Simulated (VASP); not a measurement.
# Fe (P6_3/mmc) in VASP: further runs

Runs on Fe. Level: PBE. Tasks: electric field gradients.

Program: VASP 6.6.1. These are calculated values, not measurements. Logs are shortened: lines on timing, memory, paths and dates and some standing lists are left out, and cuts for length are marked.

### Step 1. The cell of the first run

The structure is hexagonal, space group P6_3/mmc (No. 194). The conventional cell has a = 2.434 Å, b = 2.434 Å, c = 3.727 Å, α = 90.00°, β = 90.00°, γ = 120.00°. Fe (site symmetry -6m2) has 12 Fe at 2.33 to 2.43 Å within 3.1 Å.

This isn't the form of Fe at room conditions, which is bcc.

### Step 2. Electric field gradients, PBE (zz strain of -3 %)

INCAR reads:

```
PREC = Accurate
ENCUT = 520
EDIFF = 1E-8
ISMEAR = -1
SIGMA = 0.08
LREAL = False
LASPH = True
NELM = 120
ALGO = Normal
ISIF = 2
LWAVE = False
LCHARG = False
GGA = PE
LEFG = True
NBANDS = 15
GGA_COMPAT = False
```

KPOINTS reads:

```
regular mesh
0
Gamma
  17 17 10
```

POSCAR reads:

```
Fe
1.0
    2.4341575853      0.0000000000      0.0000000000
   -1.2170787927      2.1080423057      0.0000000000
    0.0000000000      0.0000000000      3.7266764359
Fe
2
Direct
    0.3333333333      0.6666666667      0.2500000000
    0.6666666667      0.3333333333      0.7500000000
```

Potentials or basis: VASP PAW PBE potentials, release 64 (Fe).

On the command line:

```
$ cat potpaw_PBE.64/Fe/POTCAR > POTCAR
$ mpirun -np 1 vasp_std > vasp.out
```

OUTCAR:

```text
PREC = Accurate
   ENCUT = 520
   EDIFF = 1E-8
   ISMEAR = -1
   LREAL = False
   LASPH = True
   NELM = 120
   ISIF = 2
   GGA = PE

 ion  position               nearest neighbor table
   1  0.333  0.667  0.250-   2 2.33   2 2.33   2 2.33   2 2.33   2 2.33   2 2.33
   2  0.667  0.333  0.750-   1 2.33   1 2.33   1 2.33   1 2.33   1 2.33   1 2.33

  LATTYP: Found a hexagonal cell.
 ALAT       =     2.4341575853
 C/A-ratio  =     1.5309922654

  Lattice vectors:

 A1 = (   2.4341575853,   0.0000000000,   0.0000000000)
 A2 = (  -1.2170787927,   2.1080423057,   0.0000000000)
 A3 = (   0.0000000000,   0.0000000000,   3.7266764359)

Analysis of symmetry for initial positions (statically):
=====================================================================
 Subroutine PRICEL returns:
 Original cell was already a primitive cell.

 Routine SETGRP: Setting up the symmetry group for a
 hexagonal supercell.

 Subroutine GETGRP returns: Found 24 space group operations
 (whereof 12 operations were pure point group operations)
 out of a pool of 24 trial point group operations.

The static configuration has the point symmetry D_3d.
 The point group associated with its full space group is D_6h.

Analysis of symmetry for dynamics (positions and initial velocities):
=====================================================================
 Subroutine PRICEL returns:
 Original cell was already a primitive cell.

 Routine SETGRP: Setting up the symmetry group for a
 hexagonal supercell.

 Subroutine GETGRP returns: Found 24 space group operations
 (whereof 12 operations were pure point group operations)
 out of a pool of 24 trial point group operations.

The dynamic configuration has the point symmetry D_3d.
 The point group associated with its full space group is D_6h.

 Subroutine INISYM returns: Found 24 space group operations
 (whereof 12 operations are pure point group operations),
 and found     1 'primitive' translations

----------------------------------------------------------------------------------------

                                     Primitive cell

  volume of cell :      19.1227

  direct lattice vectors                    reciprocal lattice vectors
     2.434157585  0.000000000  0.000000000     0.410819746  0.237186891  0.000000000
    -1.217078793  2.108042306  0.000000000     0.000000000  0.474373781  0.000000000
     0.000000000  0.000000000  3.726676436     0.000000000  0.000000000  0.268335611

  length of vectors
     2.434157585  2.434157585  3.726676436     0.474373781  0.474373781  0.268335611

  position of ions in fractional coordinates (direct lattice)
     0.333333333  0.666666667  0.250000000
     0.666666667  0.333333333  0.750000000

  ion indices of the primitive-cell ions
   primitive index   ion index
                 1           1
                 2           2

----------------------------------------------------------------------------------------

 KPOINTS: regular mesh

Automatic generation of k-mesh.
 Grid dimensions read from file:
 generate k-points for:   17   17   10

 Generating k-lattice:

  Cartesian coordinates                     Fractional coordinates (reciprocal lattice)
     0.024165867  0.013952170  0.000000000     0.058823529  0.000000000  0.000000000
     0.000000000  0.027904340  0.000000000     0.000000000  0.058823529  0.000000000
     0.000000000  0.000000000  0.026833561     0.000000000  0.000000000  0.100000000

  Length of vectors
     0.027904340  0.027904340  0.026833561

  Shift w.r.t. Gamma in fractional coordinates (k-lattice)
     0.000000000  0.000000000  0.000000000

 Subroutine IBZKPT returns following result:
 ===========================================

 Found    198 irreducible k-points:

 Following reciprocal coordinates:
            Coordinates               Weight
  0.000000  0.000000  0.000000      1.000000
  0.058824  0.000000  0.000000      6.000000
  0.117647 -0.000000  0.000000      6.000000
  0.176471  0.000000  0.000000      6.000000
  0.235294 -0.000000  0.000000      6.000000
  0.294118 -0.000000  0.000000      6.000000
[... 16 lines left out ...]
  0.411765  0.117647  0.000000     12.000000
  0.176471  0.176471  0.000000      6.000000
 [... further k-points ...]
   k-points           NKPTS =    198   k-points in BZ     NKDIM =    198   number of bands    NBANDS=     15
   number of dos      NEDOS =    301   number of ions     NIONS =      2
   total plane-waves  NPLWV =   9072
   dimension x,y,z NGX =    18 NGY =   18 NGZ =   28
   dimension x,y,z NGXF=    36 NGYF=   36 NGZF=   56
   ions per type =               2
   NGX,Y,Z   is equivalent  to a cutoff of  12.29, 12.29, 12.49 a.u.
   NGXF,Y,Z  is equivalent  to a cutoff of  24.59, 24.59, 24.98 a.u.
 SYSTEM =  unknown system
   PREC   = accura    normal or accurate (medium, high low for compatibility)
   ISTART =      0    job   : 0-new  1-cont  2-samecut
   ICHARG =      2    charge: 1-file 2-atom 10-const
   ISPIN  =      1    spin polarized calculation?
   LNONCOLLINEAR =      F non collinear calculations
   LSORBIT =      F    spin-orbit coupling
   LASPH  =      T    aspherical Exc in radial PAW
   ENCUT  =  520.0 eV  38.22 Ry    6.18 a.u.   4.53  4.53  6.93*2*pi/ulx,y,z
   NELM   =    120;   NELMIN=  2; NELMDL= -5     # of ELM steps
   EDIFF  = 0.1E-07   stopping-criterion for ELM
   LREAL  =      F    real-space projection
   EDIFFG = 0.1E-06   stopping-criterion for IOM
   NSW    =      0    number of steps for IOM
   IBRION =     -1    ionic relax: 0-MD 1-quasi-New 2-CG
   NFREE  =      0    steps in history (QN), initial steepest desc. (CG)
   ISIF   =      2    stress and relaxation
   ISYM   =      2    0-nonsym 1-usesym 2-fastsym
   POTIM  = 0.5000    time-step for ionic-motion
   TEBEG  =    0.0;   TEEND  =   0.0 temperature during run
   PSTRESS=    0.0 pullay stress
   NELECT =      16.0000    total number of electrons
   NUPDOWN=      -1.0000    fix difference up-down
   EMIN   =  10.00;   EMAX   =-10.00  energy-range for DOS
   EFERMI =   0.00;   METHOD = LEGACY
   ISMEAR =    -1;   SIGMA  =   0.08  broadening in eV -4-tet -1-fermi 0-gaus
   EFERMI_NEDOS =   21; number of points for ismear=-14 and -15
   IALGO  =     38    algorithm
   IMIX   =      4    mixing-type and parameters
     AMIX     =   0.40;   BMIX     =  1.00
     AMIX_MAG =   1.60;   BMIX_MAG =  1.00
  volume/ion in A,a.u.               =       9.56        64.52
  Fermi-wavevector in a.u.,A,eV,Ry     =   1.542641  2.915169 32.378354  2.379742
  Thomas-Fermi vector in A             =   2.648417
   LORBIT       =      0    0 simple, 1 ext, 2 COOP (PROOUT), +10 PAW based schemes
   GGA     = PE    functional components
   LHFCALC =     F    Hartree Fock is set to
   AEXX    =    0.0000 exact exchange contribution
   IVDW    =     0    specifies the selected vdW correction
   LEPSILON=     F    determine dielectric tensor
   LRPA    =     F    only Hartree local field effects (RPA)
 non-spin polarized calculation
  energy-cutoff  :      520.00
  volume of cell :       19.12
 maximum number of plane-waves:       531
 NGX is ok and might be reduce to    18
   NGX =  9   NGY =  9   NGZ = 13

 number of electron      16.0000018 magnetization

 Free energy of the ion-electron system (eV)
  ---------------------------------------------------
  ext. energy  EPLUGINS =         0.00000000
  ---------------------------------------------------
  free energy    TOTEN  =       -16.23387147 eV

  energy without entropy =      -16.18322215  energy(sigma->0) =      -16.20854681

 E-fermi :   7.6663     XC(G=0): -14.1661

 val. band max:        7.6565676510   @ k =   0.1176   0.1176   0.3000
 cond. band min:       7.6738354116   @ k =   0.3529   0.0588   0.3000
 fundamental gap:      0.0172677606
 Fermi energy:         7.6662898682

 k-point     1 :       0.0000    0.0000    0.0000
  band No.  band energies     occupation
      1      -1.6271      2.00000
      2       2.3218      2.00000
      3       5.8153      2.00000
      4       5.8153      2.00000
      5       6.2117      2.00000
      6       6.3887      2.00000
      7       6.3887      2.00000
      8       6.5659      2.00000
      9       6.5659      2.00000
     10       8.4443      0.00012
     11       8.4443      0.00012
     12       8.6816      0.00001
     13      17.5850      0.00000
     14      29.6387      0.00000
     15      33.7502      0.00000

 k-point     2 :       0.0588    0.0000    0.0000
  band No.  band energies     occupation
      1      -1.4942      2.00000
      2       2.4054      2.00000
      3       5.6467      2.00000
      4       5.8925      2.00000
      5       6.3350      2.00000
      6       6.3645      2.00000
      7       6.4547      2.00000
      8       6.4814      2.00000
      9       6.5102      2.00000
     10       7.5449      1.64025
     11       8.4744      0.00008
     12       9.7450      0.00000
     13      17.5886      0.00000
     14      29.1918      0.00000
     15      32.1004      0.00000

 k-point     3 :       0.1176   -0.0000    0.0000
  band No.  band energies     occupation
      1      -1.1040      2.00000
      2       2.6356      2.00000
      3       5.3332      2.00000
      4       6.0806      2.00000
      5       6.1178      2.00000
      6       6.2462      2.00000
      7       6.3606      2.00000
      8       6.5967      2.00000
      9       6.6467      1.99999
     10       6.9057      1.99985
     11       8.5507      0.00003
     12      11.0268      0.00000
     13      17.6028      0.00000
     14      27.5203      0.00000
     15      30.8755      0.00000
[... 343 lines left out ...]
 k-point    23 :       0.4118    0.1176    0.0000
  band No.  band energies     occupation
      1       2.9257      2.00000
      2       3.0979      2.00000
      3       3.1946      2.00000
      4       4.9480      2.00000
      5       5.3158      2.00000
      6       6.0423      2.00000
      7       6.6580      1.99999
      8       8.4829      0.00007
      9       8.5734      0.00002
     10       8.8618      0.00000
     11      10.7137      0.00000
     12      13.3762      0.00000
     13      20.1228      0.00000
     14      20.6402      0.00000
     15      21.1245      0.00000

 k-point    24 :       0.1765    0.1765    0.0000
  band No.  band energies     occupation
      1       1.4474      2.00000
      2       3.5867      2.00000
      3       4.0696      2.00000
      4       4.1797      2.00000
      5       5.5190      2.00000
      6       6.1300      2.00000
      7       6.4268      2.00000
      8       7.2955      1.98077
      9       7.7068      0.75235
     10       8.3026      0.00070
     11       8.7559      0.00000
     12      15.7073      0.00000
     13      17.8585      0.00000
     14      21.3604      0.00000
     15      22.2706      0.00000

 [... further k-points ...]

------------------------ aborting loop because EDIFF is reached ----------------------------------------

  FORCE on cell =-STRESS in cart. coord.  units (eV):
  Direction    XX          YY          ZZ          XY          YZ          ZX
  --------------------------------------------------------------------------------------
  -------------------------------------------------------------------------------------
  Total        1.8870793      1.8870793      3.9807857     -0.0000000      0.0000000      0.0000000
  in kB      158.1069733    158.1069733    333.5259899     -0.0000000      0.0000000      0.0000000
  external PRESSURE =     216.5799788 kB  Pullay stress =       0.0000000 kB

 VOLUME and BASIS-vectors are now :
 -----------------------------------------------------------------------------
  energy-cutoff  :      520.00
  volume of cell :       19.12
      direct lattice vectors                 reciprocal lattice vectors
     2.434157585  0.000000000  0.000000000     0.410819746  0.237186891  0.000000000
    -1.217078793  2.108042306  0.000000000     0.000000000  0.474373781  0.000000000
     0.000000000  0.000000000  3.726676436     0.000000000  0.000000000  0.268335611

 POSITION                                       TOTAL-FORCE (eV/Angst)
 -----------------------------------------------------------------------------------
     -0.00000      1.40536      0.93167         0.000000     -0.000000      0.000000
      1.21708      0.70268      2.79501        -0.000000      0.000000      0.000000
 -----------------------------------------------------------------------------------
    total drift:                                0.000000     -0.000000     -0.000000

  FREE ENERGIE OF THE ION-ELECTRON SYSTEM (eV)
  ---------------------------------------------------
  free  energy   TOTEN  =       -16.2338714715 eV

  energy  without entropy=      -16.1832221502  energy(sigma->0) =      -16.20854681

 Electric field gradients (V/A^2)
---------------------------------------------------------------------
 ion       V_xx      V_yy      V_zz      V_xy      V_xz      V_yz
---------------------------------------------------------------------
   1       7.822     7.823   -15.645     0.000     0.000    -0.000
   2       7.822     7.823   -15.645     0.000    -0.000     0.000
---------------------------------------------------------------------

 Electric field gradients after diagonalization (V/A^2)
 (convention: |V_zz| > |V_xx| > |V_yy|)
----------------------------------------------------------------------
 ion       V_xx      V_yy      V_zz     asymmetry (V_yy - V_xx)/ V_zz
----------------------------------------------------------------------
   1       7.823     7.822   -15.645       0.000
   2       7.823     7.822   -15.645       0.000
----------------------------------------------------------------------

           NMR quadrupolar parameters

 Cq : quadrupolar parameter    Cq=e*Q*V_zz/h
 eta: asymmetry parameters     (V_yy - V_xx)/ V_zz
 Q  : nuclear electric quadrupole moment in mb (millibarn)
----------------------------------------------------------------------
 ion       Cq(MHz)       eta       Q (mb)
----------------------------------------------------------------------
   1      -0.038       0.000       1.000
   2      -0.038       0.000       1.000
----------------------------------------------------------------------
```

It took 32 s on 1 thread of AMD EPYC 9R45 (Zen 5), shared host; peak memory 0.13 GiB.

Results:

* Free energy: -16.2339 eV
* Pressure: 21.7 GPa
* Band gap on the k mesh: zero (bands 8 and 9 overlap by 1.98 eV)
* Largest electric field gradient by atom: Fe -15.6 V/Å²

Stress tensor (GPa, compression positive):
```
15.81  0.00  0.00
 0.00 15.81  0.00
 0.00  0.00 33.35
```

Electric field gradients, principal values (V/Å²):
```
atom  least  middle  greatest (by size)
1 Fe  7.822   7.823             -15.645
2 Fe  7.822   7.823             -15.645
```

Caveat: the cell differs from its parent crystal (zz strain of -3 %); the cell stands under pressure; without QUAD_EFG the Cq values of the log hold for a quadrupole moment of 1 mb, not for the nuclei; the run has no spin polarisation. Spin polarisation is off, so any magnetic state and its effect on volume and gap are missing.

(Continued in part 2 of 2.)
